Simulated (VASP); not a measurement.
# GaBi2Sb3S (P4mm) in VASP: a series of runs

Runs on GaBi2Sb3S. Level: PBE. Tasks: single point.

All numbers are computed with VASP 6.6.1; they aren't measurements. Logs are shortened: lines on timing, memory, paths and dates and some standing lists are left out, and cuts for length are marked.

### 1 The cell of the first run

It takes space group P4mm (No. 99, tetragonal). Conventional cell: a = 5.406 Å, b = 5.406 Å, c = 9.302 Å, α = 90.00°, β = 90.00°, γ = 90.00°. Ga (site symmetry 4mm) has 1 S at 2.68 Å within 3.5 Å. Within 3.9 Å of Sb (site symmetry 2mm) lie 2 S at 2.82 Å and 4 Bi at 3.19 to 3.30 Å and 4 Sb at 3.82 Å. Within 3.8 Å of Sb (site symmetry 4mm) lie 2 Bi at 2.86 Å. Bi (site symmetry 4mm) has 5 Sb at 2.86 to 3.19 Å and 1 Bi at 3.59 Å and 4 S at 3.93 Å within 4.0 Å. Within 3.8 Å of Bi (site symmetry 4mm) lie 5 Sb at 2.86 to 3.30 Å and 1 Bi at 3.59 Å. S (site symmetry 4mm) has 1 Ga at 2.68 Å and 4 Sb at 2.82 Å within 3.5 Å.

The cell was generated, and may not be a known phase.

### 2 Single point, PBE

Input file INCAR:

```
SYSTEM = GaBi2Sb3S
PREC = Accurate ; ENCUT = 500
EDIFF = 1E-6 ; ISMEAR = 0
SIGMA = 0.15 ; LREAL = .False.
LASPH = .True. ; NELM = 120
ALGO = Normal ; ISIF = 2
LWAVE = .False. ; LCHARG = .False.
GGA = PE ; NBANDS = 41
GGA_COMPAT = .False.
```

Input file KPOINTS:

```
Automatic mesh
0
Gamma
  2 2 2
  0 0 0
```

Input file POSCAR:

```
GaBi2Sb3S
1.0
    5.4055915562      0.0000000000      0.0000000000
    0.0000000000      5.4055915562      0.0000000000
    0.0000000000      0.0000000000      9.3024732231
Ga Sb Bi S
1 3 2 1
Direct
    0.5000000000      0.5000000000      1.0335801239
    0.5000000000      0.0000000000      0.4086587034
    0.0000000000      0.5000000000      0.4086587034
    0.0000000000      0.0000000000      0.9188865083
    0.0000000000      0.0000000000      0.2259754527
    0.0000000000      0.0000000000      0.6117601663
    0.5000000000      0.5000000000      0.3220656319
```

Potentials or basis: VASP PAW PBE potentials, release 64 (Ga_d, Sb, Bi_d, S).

Started as:

```
$ cat potpaw_PBE.64/Ga_d/POTCAR potpaw_PBE.64/Sb/POTCAR potpaw_PBE.64/Bi_d/POTCAR potpaw_PBE.64/S/POTCAR > POTCAR
$ mpirun -np 1 vasp_std > vasp.out
```

OUTCAR:

```text
SYSTEM = GaBi2Sb3S
   PREC = Accurate
   ENCUT = 500
   EDIFF = 1E-6
   ISMEAR = 0
   LREAL = .False.
   LASPH = .True.
   NELM = 120
   ISIF = 2
   GGA = PE

 ion  position               nearest neighbor table
   1  0.500  0.500  0.034-   7 2.68
   2  0.500  0.000  0.409-   7 2.82   7 2.82   5 3.19   5 3.19   6 3.30   6 3.30
   3  0.000  0.500  0.409-   7 2.82   7 2.82   5 3.19   5 3.19   6 3.30   6 3.30
   4  0.000  0.000  0.919-   5 2.86   6 2.86
   5  0.000  0.000  0.226-   4 2.86   3 3.19   2 3.19   3 3.19   2 3.19   6 3.59
   6  0.000  0.000  0.612-   4 2.86   3 3.30   2 3.30   3 3.30   2 3.30   5 3.59
   7  0.500  0.500  0.322-   1 2.68   2 2.82   3 2.82   2 2.82   3 2.82

  LATTYP: Found a simple tetragonal cell.
 ALAT       =     5.4055915562
 C/A-ratio  =     1.7208982822

  Lattice vectors:

 A1 = (   5.4055915562,   0.0000000000,   0.0000000000)
 A2 = (   0.0000000000,   5.4055915562,   0.0000000000)
 A3 = (   0.0000000000,   0.0000000000,   9.3024732231)

Analysis of symmetry for initial positions (statically):
=====================================================================
 Subroutine PRICEL returns:
 Original cell was already a primitive cell.

 Routine SETGRP: Setting up the symmetry group for a
 simple tetragonal supercell.

 Subroutine GETGRP returns: Found  8 space group operations
 (whereof  8 operations were pure point group operations)
 out of a pool of 16 trial point group operations.

The static configuration has the point symmetry C_4v.

Analysis of symmetry for dynamics (positions and initial velocities):
=====================================================================
 Subroutine PRICEL returns:
 Original cell was already a primitive cell.

 Routine SETGRP: Setting up the symmetry group for a
 simple tetragonal supercell.

 Subroutine GETGRP returns: Found  8 space group operations
 (whereof  8 operations were pure point group operations)
 out of a pool of 16 trial point group operations.

The dynamic configuration has the point symmetry C_4v.

 Subroutine INISYM returns: Found  8 space group operations
 (whereof  8 operations are pure point group operations),
 and found     1 'primitive' translations

[... 83 lines left out ...]
   ENCUT  =  500.0 eV  36.75 Ry    6.06 a.u.   9.86  9.86 16.96*2*pi/ulx,y,z
   NELM   =    120;   NELMIN=  2; NELMDL= -5     # of ELM steps
   EDIFF  = 0.1E-05   stopping-criterion for ELM
   LREAL  =      F    real-space projection
   EDIFFG = 0.1E-04   stopping-criterion for IOM
   NSW    =      0    number of steps for IOM
   IBRION =     -1    ionic relax: 0-MD 1-quasi-New 2-CG
   NFREE  =      0    steps in history (QN), initial steepest desc. (CG)
   ISIF   =      2    stress and relaxation
   ISYM   =      2    0-nonsym 1-usesym 2-fastsym
   POTIM  = 0.5000    time-step for ionic-motion
   TEBEG  =    0.0;   TEEND  =   0.0 temperature during run
   PSTRESS=    0.0 pullay stress
   NELECT =      64.0000    total number of electrons
   NUPDOWN=      -1.0000    fix difference up-down
   EMIN   =  10.00;   EMAX   =-10.00  energy-range for DOS
   EFERMI =   0.00;   METHOD = LEGACY
   ISMEAR =     0;   SIGMA  =   0.15  broadening in eV -4-tet -1-fermi 0-gaus
   EFERMI_NEDOS =   21; number of points for ismear=-14 and -15
   IALGO  =     38    algorithm
   IMIX   =      4    mixing-type and parameters
     AMIX     =   0.40;   BMIX     =  1.00
     AMIX_MAG =   1.60;   BMIX_MAG =  1.00
  volume/ion in A,a.u.               =      38.83       262.05
  Fermi-wavevector in a.u.,A,eV,Ry     =   1.010896  1.910317 13.903943  1.021911
  Thomas-Fermi vector in A             =   2.143913
   LORBIT       =      0    0 simple, 1 ext, 2 COOP (PROOUT), +10 PAW based schemes
   GGA     = PE    functional components
   LHFCALC =     F    Hartree Fock is set to
   AEXX    =    0.0000 exact exchange contribution
   IVDW    =     0    specifies the selected vdW correction
   LEPSILON=     F    determine dielectric tensor
   LRPA    =     F    only Hartree local field effects (RPA)
 non-spin polarized calculation
 Gauss-broadening in eV      SIGMA  =   0.15
  energy-cutoff  :      500.00
  volume of cell :      271.82
 maximum number of plane-waves:      6912
 NGX is ok and might be reduce to    40

 number of electron      64.0000016 magnetization

 Free energy of the ion-electron system (eV)
  ---------------------------------------------------
  ext. energy  EPLUGINS =         0.00000000
  ---------------------------------------------------
  free energy    TOTEN  =       -24.22960945 eV

  energy without entropy =      -24.15132996  energy(sigma->0) =      -24.19046970

 E-fermi :   3.5800     XC(G=0):  -8.0644

 val. band max:        3.5271748911   @ k =   0.5000   0.0000   0.0000
 cond. band min:       3.6363641636   @ k =   0.5000   0.0000   0.5000
 fundamental gap:      0.1091892724
 Fermi energy:         3.5800367302

 k-point     1 :       0.0000    0.0000    0.0000
  band No.  band energies     occupation
      1     -19.1200      2.00000
      2     -19.0627      2.00000
      3     -19.0627      2.00000
      4     -19.0393      2.00000
      5     -19.0164      2.00000
      6     -19.0116      2.00000
[... 253 lines left out ...]
     40       6.7722      0.00000
     41       7.4605      0.00000

------------------------ aborting loop because EDIFF is reached ----------------------------------------

  FORCE on cell =-STRESS in cart. coord.  units (eV):
  Direction    XX          YY          ZZ          XY          YZ          ZX
  --------------------------------------------------------------------------------------
  -------------------------------------------------------------------------------------
  Total       -0.3325070     -0.3325070      0.3700017      0.0000000      0.0000000     -0.0000000
  in kB       -1.9598663     -1.9598663      2.1808681      0.0000000      0.0000000     -0.0000000
  external PRESSURE =      -0.5796215 kB  Pullay stress =       0.0000000 kB

 VOLUME and BASIS-vectors are now :
 -----------------------------------------------------------------------------
  energy-cutoff  :      500.00
  volume of cell :      271.82
      direct lattice vectors                 reciprocal lattice vectors
     5.405591556  0.000000000  0.000000000     0.184993629  0.000000000  0.000000000
     0.000000000  5.405591556  0.000000000     0.000000000  0.184993629  0.000000000
     0.000000000  0.000000000  9.302473223     0.000000000  0.000000000  0.107498294

 POSITION                                       TOTAL-FORCE (eV/Angst)
 -----------------------------------------------------------------------------------
      2.70280      2.70280      0.31238         0.000000      0.000000     -0.002252
      2.70280      0.00000      3.80154         0.000000     -0.000000      0.018259
      0.00000      2.70280      3.80154         0.000000     -0.000000      0.018259
      0.00000      0.00000      8.54792         0.000000     -0.000000     -0.018528
      0.00000      0.00000      2.10213        -0.000000     -0.000000      0.000819
      0.00000      0.00000      5.69088         0.000000     -0.000000     -0.028129
      2.70280      2.70280      2.99601         0.000000     -0.000000      0.011571
 -----------------------------------------------------------------------------------
    total drift:                               -0.000000     -0.000000      0.000114

  FREE ENERGIE OF THE ION-ELECTRON SYSTEM (eV)
  ---------------------------------------------------
  free  energy   TOTEN  =       -24.2296094505 eV

  energy  without entropy=      -24.1513299570  energy(sigma->0) =      -24.19046970
```

OSZICAR:

```text
N       E                     dE             d eps       ncg     rms          rms(c)
DAV:   1     0.575293000732E+03    0.57529E+03   -0.26947E+04   492   0.150E+03
DAV:   2     0.504043222389E+02   -0.52489E+03   -0.50795E+03   532   0.394E+02
DAV:   3    -0.201758173216E+02   -0.70580E+02   -0.67569E+02   590   0.153E+02
DAV:   4    -0.244623576274E+02   -0.42865E+01   -0.41690E+01   597   0.391E+01
DAV:   5    -0.246772275898E+02   -0.21487E+00   -0.21416E+00   719   0.812E+00    0.781E+00
DAV:   6    -0.242288417563E+02    0.44839E+00   -0.87853E-01   615   0.679E+00    0.550E+00
DAV:   7    -0.242336454692E+02   -0.48037E-02   -0.56652E-01   624   0.258E+00    0.179E+00
DAV:   8    -0.242272544071E+02    0.63911E-02   -0.48778E-02   582   0.137E+00    0.684E-01
DAV:   9    -0.242284807247E+02   -0.12263E-02   -0.14972E-02   600   0.555E-01    0.331E-01
DAV:  10    -0.242289083598E+02   -0.42764E-03   -0.16473E-03   632   0.230E-01    0.178E-01
DAV:  11    -0.242294220774E+02   -0.51372E-03   -0.56382E-04   614   0.123E-01    0.502E-02
DAV:  12    -0.242295719936E+02   -0.14992E-03   -0.18435E-04   623   0.710E-02    0.188E-02
DAV:  13    -0.242295936077E+02   -0.21614E-04   -0.35662E-05   551   0.263E-02    0.117E-02
DAV:  14    -0.242296029203E+02   -0.93126E-05   -0.92961E-06   526   0.120E-02    0.448E-03
DAV:  15    -0.242296085094E+02   -0.55891E-05   -0.51276E-06   454   0.882E-03    0.259E-03
DAV:  16    -0.242296094505E+02   -0.94109E-06   -0.11102E-06   422   0.434E-03
   1 F= -.24229609E+02 E0= -.24190470E+02  d E =-.782795E-01
```

stdout:

```text
POSCAR found type information on POSCAR GaSbBiS
 POSCAR found :  4 types and       7 ions
 scaLAPACK will be used
 LDA part: xc-table for (Slater+PW92), standard interpolation
 POSCAR, INCAR and KPOINTS ok, starting setup
 FFT: planning ... GRIDC
 FFT: planning ... GRID_SOFT
 FFT: planning ... GRID
 WAVECAR not read
 entering main loop
```

It took 90 s on 1 thread of Intel Xeon 8481C, shared host; peak memory 0.36 GiB.

What came out:

- Free energy: -24.2296 eV
- Pressure: -0.1 GPa
- Largest force: 0.028 eV/Å
- Band gap on the k mesh: zero (bands 32 and 33 overlap by 0.62 eV)

Forces on the atoms (eV/Å):
```
Ga   0.000  0.000 -0.002
Sb   0.000  0.000  0.018
Sb   0.000  0.000  0.018
Sb   0.000  0.000 -0.019
Bi   0.000  0.000  0.001
Bi   0.000  0.000 -0.028
S    0.000  0.000  0.012
```

Caveat: the k points lie up to 0.58 Å⁻¹ apart, too coarse for converged energies and pressures of a metal; spin-orbit coupling is left out, which moves the levels of the heavy elements.

### 3 Single point, PBE

This run uses another cell than the first one, of 36.00 Å³/atom.

Input file INCAR:

```
PREC = Accurate
ENCUT = 500
EDIFF = 1E-6
ISMEAR = 0
SIGMA = 0.15
LREAL = False
LASPH = True
NELM = 120
ALGO = Normal
ISIF = 2
LWAVE = False
LCHARG = True
GGA = PE
LELF = True
LVHAR = True
NBANDS = 41
GGA_COMPAT = False
```

Input file KPOINTS:

```
Automatic mesh
0
Gamma
  3 3 2
```

Input file POSCAR:

```
GaBi2Sb3S
1.0
    4.3753071875      0.0000000000      0.0000000000
    0.0000000000      4.3753071875      0.0000000000
    0.0000000000      0.0000000000     13.1635836466
Ga Sb Bi S
1 3 2 1
Direct
    0.0000000000      0.0000000000      0.2424207042
    0.0000000000      0.0000000000      0.5993533921
    0.5000000000      0.5000000000      0.1000301435
    0.0000000000      0.0000000000      0.0404472626
    0.0000000000      0.5000000000      0.7921505088
    0.5000000000      0.0000000000      0.7921505088
    0.0000000000      0.0000000000      0.4113141500
```

Potentials or basis: VASP PAW PBE potentials, release 64 (Ga_d, Sb, Bi_d, S).

Started as:

```
$ cat potpaw_PBE.64/Ga_d/POTCAR potpaw_PBE.64/Sb/POTCAR potpaw_PBE.64/Bi_d/POTCAR potpaw_PBE.64/S/POTCAR > POTCAR
$ mpirun -np 1 vasp_std > vasp.out
```

OUTCAR:

```text
PREC = Accurate
   ENCUT = 500
   EDIFF = 1E-6
   ISMEAR = 0
   LREAL = False
   LASPH = True
   NELM = 120
   ISIF = 2
   GGA = PE

 ion  position               nearest neighbor table
   1  0.000  0.000  0.242-   7 2.22   4 2.66
   2  0.000  0.000  0.599-   7 2.48   6 3.35   5 3.35   5 3.35   6 3.35
   3  0.500  0.500  0.100-   4 3.19   4 3.19   4 3.19   4 3.19
   4  0.000  0.000  0.040-   1 2.66   3 3.19   3 3.19   3 3.19   3 3.19
   5  0.000  0.500  0.792-   6 3.09   6 3.09   6 3.09   6 3.09   2 3.35   2 3.35
   6  0.500  0.000  0.792-   5 3.09   5 3.09   5 3.09   5 3.09   2 3.35   2 3.35
   7  0.000  0.000  0.411-   1 2.22   2 2.48

  LATTYP: Found a simple tetragonal cell.
 ALAT       =     4.3753071875
 C/A-ratio  =     3.0086078720

  Lattice vectors:

 A1 = (   4.3753071875,   0.0000000000,   0.0000000000)
 A2 = (   0.0000000000,   4.3753071875,   0.0000000000)
 A3 = (   0.0000000000,   0.0000000000,  13.1635836466)

Analysis of symmetry for initial positions (statically):
=====================================================================
[... 168 lines left out ...]
 fundamental gap:      0.3838923134
 Fermi energy:         4.0654170047

 k-point     1 :       0.0000    0.0000    0.0000
  band No.  band energies     occupation
      1     -19.4523      2.00000
      2     -19.2591      2.00000
      3     -19.1969      2.00000
      4     -19.1260      2.00000
      5     -19.1260      2.00000
      6     -18.9862      2.00000
[... 253 lines left out ...]
     40       7.5148      0.00000
     41       8.3070      0.00000

------------------------ aborting loop because EDIFF is reached ----------------------------------------

  FORCE on cell =-STRESS in cart. coord.  units (eV):
  Direction    XX          YY          ZZ          XY          YZ          ZX
  --------------------------------------------------------------------------------------
  -------------------------------------------------------------------------------------
  Total        0.1815097      0.1815097     -0.0373549      0.0000000     -0.0000000     -0.0000000
  in kB        1.1540356      1.1540356     -0.2375016      0.0000000     -0.0000000     -0.0000000
  external PRESSURE =       0.6901899 kB  Pullay stress =       0.0000000 kB

 VOLUME and BASIS-vectors are now :
 -----------------------------------------------------------------------------
  energy-cutoff  :      500.00
  volume of cell :      251.99
      direct lattice vectors                 reciprocal lattice vectors
     4.375307187  0.000000000  0.000000000     0.228555381  0.000000000  0.000000000
     0.000000000  4.375307187  0.000000000     0.000000000  0.228555381  0.000000000
     0.000000000  0.000000000 13.163583647     0.000000000  0.000000000  0.075967155

 POSITION                                       TOTAL-FORCE (eV/Angst)
 -----------------------------------------------------------------------------------
      0.00000      0.00000      3.19113         0.000000      0.000000      0.015147
      0.00000      0.00000      7.88964         0.000000      0.000000      0.043853
      2.18765      2.18765      1.31676         0.000000     -0.000000      0.027348
      0.00000      0.00000      0.53243         0.000000      0.000000     -0.029004
      0.00000      2.18765     10.42754         0.000000      0.000000     -0.002600
      2.18765      0.00000     10.42754        -0.000000      0.000000     -0.002600
      0.00000      0.00000      5.41437         0.000000      0.000000     -0.052143
 -----------------------------------------------------------------------------------
    total drift:                                0.000000      0.000000     -0.000031

  FREE ENERGIE OF THE ION-ELECTRON SYSTEM (eV)
  ---------------------------------------------------
  free  energy   TOTEN  =       -25.5648282546 eV

  energy  without entropy=      -25.5480595646  energy(sigma->0) =      -25.55644391
```

stdout:

```text
POSCAR found type information on POSCAR GaSbBiS
 POSCAR found :  4 types and       7 ions
 scaLAPACK will be used
 LDA part: xc-table for (Slater+PW92), standard interpolation
 POSCAR, INCAR and KPOINTS ok, starting setup
 FFT: planning ... GRIDC
 FFT: planning ... GRID_SOFT
 FFT: planning ... GRID
 WAVECAR not read
 entering main loop
```

It took 43 s on 1 thread of Intel Xeon 8481C, shared host; peak memory 0.33 GiB.

Results:

```yaml
Free_energy: -25.5648 eV
Pressure: 0.1 GPa
Largest_force: 0.052 eV/Å
Band_gap_on_the_k_mesh: zero (bands 32 and 33 overlap by 0.73 eV)
```

Forces in eV/Å, atoms in the order of the input:
```
Ga   0.000  0.000  0.015
Sb   0.000  0.000  0.044
Sb   0.000  0.000  0.027
Sb   0.000  0.000 -0.029
Bi   0.000  0.000 -0.003
Bi   0.000  0.000 -0.003
S    0.000  0.000 -0.052
```

Stress tensor (GPa, compression positive):
```
 0.12  0.00  0.00
 0.00  0.12  0.00
 0.00  0.00 -0.02
```

Caveat: the k points lie up to 0.48 Å⁻¹ apart, too coarse for converged energies and pressures of a metal; spin-orbit coupling is left out, which moves the levels of the heavy elements; this functional lacks dispersion, which binds layers or chains, so the pressure and a relaxed spacing across them are unreliable.

The gap in the log of VASP goes by the Fermi energy; the results here count the filled bands.